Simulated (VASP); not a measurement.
GaSi30 (a cell with a defect), 31 atoms in the cell. The cell holds a defect, 31 atoms: a = 9.474 Å, b = 9.474 Å, c = 9.474 Å, α = 109.47°, β = 109.47°, γ = 109.47°. 

* Program: VASP 6.6.1
* Task: single point
* Functional: PBE
* Potentials or basis: VASP PAW PBE potentials, release 64 (Si, Ga_d)
* Cutoff: 400 eV
* k mesh: 1 × 1 × 1, shifted
* Occupations: fermi-dirac, width 0.01 eV
* Spin: no spin polarisation
* Dipole correction: no
* Charge: -1
* Further INCAR settings: LREAL = Auto; ALGO = Normal; EDIFF = 1e-06; NBANDS = 88; NELECT = 134.0

Potentials or basis: VASP PAW PBE potentials, release 64 (Si, Ga_d).

Command:

```bash
$ cat potpaw_PBE.64/Si/POTCAR potpaw_PBE.64/Ga_d/POTCAR > POTCAR
$ mpirun -np 1 vasp_std > vasp.out
```

Hardware: 1 thread of Intel Xeon 8481C, on a shared host.

**Question.** How long does it take, and how much memory?

**Answer.** It took 3.3 min on 1 thread of Intel Xeon 8481C, with other jobs on the host, peak memory 0.53 GiB. Counts: scf iterations 19, k points 1.
